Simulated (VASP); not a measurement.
# Te2Mo (P6_3/mmc) in VASP: relaxation of cell and atoms with PBE+D3(BJ)

Aim: the relaxation of cell and atoms of Te2Mo with PBE+D3(BJ).

Everything below comes from runs of VASP 6.6.1. Logs are shortened: lines on timing, memory, paths and dates and some standing lists are left out, and cuts for length are marked.

## 1. The cell of the first run

Symmetry: P6_3/mmc, No. 194, hexagonal system. The conventional cell has a = 3.456 Å, b = 3.456 Å, c = 13.573 Å, α = 90.00°, β = 90.00°, γ = 120.00°. Te (site symmetry 3m) has 3 Mo at 2.69 Å and 10 Te at 3.46 to 3.75 Å within 3.8 Å. Within 3.5 Å of Mo (site symmetry -6m2) lie 6 Te at 2.69 Å and 6 Mo at 3.46 Å.

## 2. Relaxation of cell and atoms, PBE+D3(BJ)

The input, INCAR:

```
  ALGO = Normal
  EDIFF = 1E-7
  EDIFFG = -0.01
  ENCUT = 500
  GGA = PE
  GGA_COMPAT = False
  IBRION = 2
  ISIF = 3
  ISMEAR = 0
  IVDW = 12
  LASPH = True
  LCHARG = False
  LREAL = False
  LWAVE = False
  NELM = 120
  NELMIN = 4
  NSW = 80
  PREC = Accurate
  SIGMA = 0.02
```

The input, KPOINTS:

```
k-points
0
Gamma
  12 12 2
```

The input, POSCAR:

```
Te2Mo
1.0
    3.4563090681      0.0000000000      0.0000000000
   -1.7281545341      2.9932514563      0.0000000000
    0.0000000000      0.0000000000     13.5725309025
Te Mo
4 2
Direct
    0.3333333333      0.6666666667      0.3828211406
    0.6666666667      0.3333333333      0.6171788594
    0.6666666667      0.3333333333      0.8828211406
    0.3333333333      0.6666666667      0.1171788594
    0.3333333333      0.6666666667      0.7500000000
    0.6666666667      0.3333333333      0.2500000000
```

Potentials or basis: VASP PAW PBE potentials, release 64 (Te, Mo_sv).

Run with:

```bash
$ cat potpaw_PBE.64/Te/POTCAR potpaw_PBE.64/Mo_sv/POTCAR > POTCAR
$ mpirun -np 1 vasp_std > vasp.out
```

OUTCAR:

```text
EDIFF = 1E-7
   EDIFFG = -0.01
   ENCUT = 500
   GGA = PE
   IBRION = 2
   ISIF = 3
   ISMEAR = 0
   IVDW = 12
   LASPH = True
   LREAL = False
   NELM = 120
   NELMIN = 4
   NSW = 80
   PREC = Accurate
 IVDW          = 12

 ion  position               nearest neighbor table
   1  0.333  0.667  0.383-   6 2.69   6 2.69   6 2.69   4 3.61
   2  0.667  0.333  0.617-   5 2.69   5 2.69   5 2.69   3 3.61
   3  0.667  0.333  0.883-   5 2.69   5 2.69   5 2.69   2 3.61
   4  0.333  0.667  0.117-   6 2.69   6 2.69   6 2.69   1 3.61
   5  0.333  0.667  0.750-   2 2.69   3 2.69   2 2.69   3 2.69   2 2.69   3 2.69
   6  0.667  0.333  0.250-   1 2.69   4 2.69   1 2.69   4 2.69   1 2.69   4 2.69

  LATTYP: Found a hexagonal cell.
 ALAT       =     3.4563090681
 C/A-ratio  =     3.9268857718

  Lattice vectors:

 A1 = (   3.4563090681,   0.0000000000,   0.0000000000)
 A2 = (  -1.7281545341,   2.9932514563,   0.0000000000)
 A3 = (   0.0000000000,   0.0000000000,  13.5725309025)

Analysis of symmetry for initial positions (statically):
=====================================================================
 Subroutine PRICEL returns:
 Original cell was already a primitive cell.

 Routine SETGRP: Setting up the symmetry group for a
 hexagonal supercell.

 Subroutine GETGRP returns: Found 24 space group operations
 (whereof 12 operations were pure point group operations)
 out of a pool of 24 trial point group operations.

The static configuration has the point symmetry D_3d.
 The point group associated with its full space group is D_6h.

Analysis of symmetry for dynamics (positions and initial velocities):
=====================================================================
 Subroutine PRICEL returns:
 Original cell was already a primitive cell.

 Routine SETGRP: Setting up the symmetry group for a
 hexagonal supercell.

 Subroutine GETGRP returns: Found 24 space group operations
 (whereof 12 operations were pure point group operations)
 out of a pool of 24 trial point group operations.

The dynamic configuration has the point symmetry D_3d.
 The point group associated with its full space group is D_6h.

 Subroutine INISYM returns: Found 24 space group operations
 (whereof 12 operations are pure point group operations),
 and found     1 'primitive' translations

----------------------------------------------------------------------------------------

                                     Primitive cell

  volume of cell :     140.4160

  direct lattice vectors                    reciprocal lattice vectors
     3.456309068  0.000000000  0.000000000     0.289325978  0.167042431  0.000000000
    -1.728154534  2.993251456  0.000000000     0.000000000  0.334084862  0.000000000
     0.000000000  0.000000000 13.572530903     0.000000000  0.000000000  0.073678226

  length of vectors
     3.456309068  3.456309068 13.572530903     0.334084862  0.334084862  0.073678226

  position of ions in fractional coordinates (direct lattice)
     0.333333333  0.666666667  0.382821141
     0.666666667  0.333333333  0.617178859
     0.666666667  0.333333333  0.882821141
     0.333333333  0.666666667  0.117178859
     0.333333333  0.666666667  0.750000000
     0.666666667  0.333333333  0.250000000

  ion indices of the primitive-cell ions
   primitive index   ion index
                 1           1
                 2           2
                 3           3
                 4           4
                 5           5
                 6           6

----------------------------------------------------------------------------------------

 KPOINTS: k-points

Automatic generation of k-mesh.
 Grid dimensions read from file:
 generate k-points for:   12   12    2

 Generating k-lattice:

  Cartesian coordinates                     Fractional coordinates (reciprocal lattice)
     0.024110498  0.013920203  0.000000000     0.083333333  0.000000000  0.000000000
     0.000000000  0.027840405  0.000000000     0.000000000  0.083333333  0.000000000
     0.000000000  0.000000000  0.036839113     0.000000000  0.000000000  0.500000000

  Length of vectors
     0.027840405  0.027840405  0.036839113

  Shift w.r.t. Gamma in fractional coordinates (k-lattice)
     0.000000000  0.000000000  0.000000000

 Subroutine IBZKPT returns following result:
 ===========================================

 Found     38 irreducible k-points:

 Following reciprocal coordinates:
            Coordinates               Weight
  0.000000  0.000000  0.000000      1.000000
  0.083333 -0.000000  0.000000      6.000000
  0.166667 -0.000000  0.000000      6.000000
  0.250000 -0.000000  0.000000      6.000000
  0.333333 -0.000000  0.000000      6.000000
  0.416667 -0.000000  0.000000      6.000000
[... 16 lines left out ...]
  0.250000 -0.000000  0.500000      6.000000
  0.333333 -0.000000  0.500000      6.000000
 [... further k-points ...]
   k-points           NKPTS =     38   k-points in BZ     NKDIM =     38   number of bands    NBANDS=     31
   number of dos      NEDOS =    301   number of ions     NIONS =      6
   total plane-waves  NPLWV =  78400
   dimension x,y,z NGX =    28 NGY =   28 NGZ =  100
   dimension x,y,z NGXF=    56 NGYF=   56 NGZF=  200
   ions per type =               4   2
   NGX,Y,Z   is equivalent  to a cutoff of  13.47, 13.47, 12.25 a.u.
   NGXF,Y,Z  is equivalent  to a cutoff of  26.94, 26.94, 24.50 a.u.
 SYSTEM =  unknown system
   PREC   = accura    normal or accurate (medium, high low for compatibility)
   ISTART =      0    job   : 0-new  1-cont  2-samecut
   ICHARG =      2    charge: 1-file 2-atom 10-const
   ISPIN  =      1    spin polarized calculation?
   LNONCOLLINEAR =      F non collinear calculations
   LSORBIT =      F    spin-orbit coupling
   LASPH  =      T    aspherical Exc in radial PAW
   ENCUT  =  500.0 eV  36.75 Ry    6.06 a.u.   6.30  6.30 24.75*2*pi/ulx,y,z
   NELM   =    120;   NELMIN=  4; NELMDL= -5     # of ELM steps
   EDIFF  = 0.1E-06   stopping-criterion for ELM
   LREAL  =      F    real-space projection
   EDIFFG = -.1E-01   stopping-criterion for IOM
   NSW    =     80    number of steps for IOM
   IBRION =      2    ionic relax: 0-MD 1-quasi-New 2-CG
   NFREE  =      1    steps in history (QN), initial steepest desc. (CG)
   ISIF   =      3    stress and relaxation
   ISYM   =      2    0-nonsym 1-usesym 2-fastsym
   POTIM  = 0.5000    time-step for ionic-motion
   TEBEG  =    0.0;   TEEND  =   0.0 temperature during run
   PSTRESS=    0.0 pullay stress
   NELECT =      52.0000    total number of electrons
   NUPDOWN=      -1.0000    fix difference up-down
   EMIN   =  10.00;   EMAX   =-10.00  energy-range for DOS
   EFERMI =   0.00;   METHOD = LEGACY
   ISMEAR =     0;   SIGMA  =   0.02  broadening in eV -4-tet -1-fermi 0-gaus
   EFERMI_NEDOS =   21; number of points for ismear=-14 and -15
   IALGO  =     38    algorithm
   IMIX   =      4    mixing-type and parameters
     AMIX     =   0.40;   BMIX     =  1.00
     AMIX_MAG =   1.60;   BMIX_MAG =  1.00
  volume/ion in A,a.u.               =      23.40       157.93
  Fermi-wavevector in a.u.,A,eV,Ry     =   1.175629  2.221617 18.804671  1.382104
  Thomas-Fermi vector in A             =   2.312007
   LORBIT       =      0    0 simple, 1 ext, 2 COOP (PROOUT), +10 PAW based schemes
   GGA     = PE    functional components
   LHFCALC =     F    Hartree Fock is set to
   AEXX    =    0.0000 exact exchange contribution
   IVDW    =    12    specifies the selected vdW correction
   LEPSILON=     F    determine dielectric tensor
   LRPA    =     F    only Hartree local field effects (RPA)
 conjugate gradient relaxation of ions
 non-spin polarized calculation
 Gauss-broadening in eV      SIGMA  =   0.02
  energy-cutoff  :      500.00
  volume of cell :      140.42
 maximum number of plane-waves:      3591
 NGX is ok and might be reduce to    28
   NGX = 13   NGY = 13   NGZ = 49

--------------------------------------- Ionic step        1  -------------------------------------------

 number of electron      51.9999998 magnetization

 Free energy of the ion-electron system (eV)
  ---------------------------------------------------
  ext. energy  EPLUGINS =         0.00000000
  ---------------------------------------------------
  free energy    TOTEN  =       -35.74922248 eV

  energy without entropy =      -35.74922248  energy(sigma->0) =      -35.74922248

------------------------ aborting loop because EDIFF is reached ----------------------------------------

 Edisp (eV)   -3.43429

 E8    (eV) :    -1.5818

  FORCE on cell =-STRESS in cart. coord.  units (eV):
  Direction    XX          YY          ZZ          XY          YZ          ZX
  --------------------------------------------------------------------------------------
  -------------------------------------------------------------------------------------
  Total       2.87632     2.87632     3.42140    -0.00000     0.00000     0.00000
  in kB      32.81945    32.81945    39.03888    -0.00000     0.00000     0.00000
  external pressure =       34.89 kB  Pullay stress =        0.00 kB
[... 109 lines left out ...]
  FREE ENERGIE OF THE ION-ELECTRON SYSTEM (eV)
  ---------------------------------------------------
  free  energy   TOTEN  =       -39.2279073533 eV

  energy  without entropy=      -39.2279073533  energy(sigma->0) =      -39.22790735

[... ionic steps 4 to 9 ...]

--------------------------------------- Ionic step       10  -------------------------------------------

 number of electron      51.9999997 magnetization

------------------------ aborting loop because EDIFF is reached ----------------------------------------

 Edisp (eV)   -3.32886

 E8    (eV) :    -1.5338
[... 77 lines left out ...]
  energy  without entropy=      -39.2301649724  energy(sigma->0) =      -39.23016497

--------------------------------------- Ionic step       12  -------------------------------------------

 number of electron      51.9999997 magnetization

 Free energy of the ion-electron system (eV)
  ---------------------------------------------------
  ext. energy  EPLUGINS =         0.00000000
  ---------------------------------------------------
  free energy    TOTEN  =       -35.90310407 eV

  energy without entropy =      -35.90310407  energy(sigma->0) =      -35.90310407

 E-fermi :   8.8514     XC(G=0): -10.6471

 val. band max:        8.6455859606   @ k =   0.0000   0.0000   0.0000
 cond. band min:       9.2892745483   @ k =   0.2500   0.1667   0.0000
 fundamental gap:      0.6436885877
 Fermi energy:         8.8514322665

 k-point     1 :       0.0000    0.0000    0.0000
  band No.  band energies     occupation
      1     -52.2088      2.00000
      2     -52.2088      2.00000
      3     -26.3861      2.00000
      4     -26.3861      2.00000
      5     -26.2443      2.00000
      6     -26.2443      2.00000
[... 805 lines left out ...]
     30      10.2047      0.00000
     31      11.4317      0.00000

 [... further k-points ...]

------------------------ aborting loop because EDIFF is reached ----------------------------------------

 Edisp (eV)   -3.32710

 E8    (eV) :    -1.5330

  FORCE on cell =-STRESS in cart. coord.  units (eV):
  Direction    XX          YY          ZZ          XY          YZ          ZX
  --------------------------------------------------------------------------------------
  -------------------------------------------------------------------------------------
  Total       0.01365     0.01365     0.03746    -0.00000    -0.00000     0.00000
  in kB       0.15093     0.15093     0.41418    -0.00000    -0.00000     0.00000
  external pressure =        0.24 kB  Pullay stress =        0.00 kB
[... 21 lines left out ...]
  FREE ENERGIE OF THE ION-ELECTRON SYSTEM (eV)
  ---------------------------------------------------
  free  energy   TOTEN  =       -39.2302082815 eV

  energy  without entropy=      -39.2302082815  energy(sigma->0) =      -39.23020828

 reached required accuracy - stopping structural energy minimisation
```

Wall time 17 min (1 thread of Intel Xeon Platinum 8488C (Sapphire Rapids), shared host); peak memory 0.37 GiB.

What came out:

| Quantity | Value |
| --- | --- |
| Free energy | -39.2302 eV |
| Relaxed volume | 24.15 Å³/atom |
| Relaxed cell | a = 3.496 Å, b = 3.496 Å, c = 13.693 Å, α = 90.00°, β = 90.00°, γ = 120.00° |
| Space group after relaxing (to 0.1 Å) | P6_3/mmc (No. 194) |
| Energy gained by relaxing | 7.8 meV/atom |
| Ionic steps | 12 |
| Pressure after relaxing | 0.0 GPa |
| Largest force after relaxing | 0.004 eV/Å |
| Band gap on the k mesh | 0.64 eV (least direct gap 1.03 eV) |
| Dispersion energy per atom | -0.555 eV |

Forces in eV/Å, atoms in the order of the input:
```
Te   0.000  0.000  0.004
Te   0.000  0.000 -0.004
Te   0.000  0.000  0.004
Te   0.000  0.000 -0.004
Mo   0.000  0.000  0.000
Mo   0.000  0.000  0.000
```

The path:
```csv
step,energy change (eV),largest force (eV/Å),pressure (GPa),volume (Å³)
1,0.0000,0.4138,3.49,140.42
2,0.0976,0.8375,-5.10,151.03
3,-0.0444,0.0752,0.06,144.09
4,-0.0444,0.0659,0.13,144.01
5,-0.0464,0.0257,0.06,144.45
6,-0.0465,0.0116,0.03,144.59
7,-0.0465,0.0126,0.03,144.58
8,-0.0465,0.0172,-0.02,144.69
9,-0.0466,0.0227,-0.08,144.82
10,-0.0466,0.0199,-0.07,144.83
11,-0.0466,0.0120,-0.04,144.86
12,-0.0467,0.0041,0.02,144.91
```

Final structure:
```
CELL_PARAMETERS angstrom
3.49568 0.00000 0.00000
-1.74784 3.02734 0.00000
0.00000 0.00000 13.69312
ATOMIC_POSITIONS crystal
Te 0.33333 0.66667 0.38277
Te 0.66667 0.33333 0.61723
Te 0.66667 0.33333 0.88277
Te 0.33333 0.66667 0.11723
Mo 0.33333 0.66667 0.75000
Mo 0.66667 0.33333 0.25000
```

Caveat: spin-orbit coupling is left out, which moves the levels of the heavy elements. A k mesh can miss the band edges.
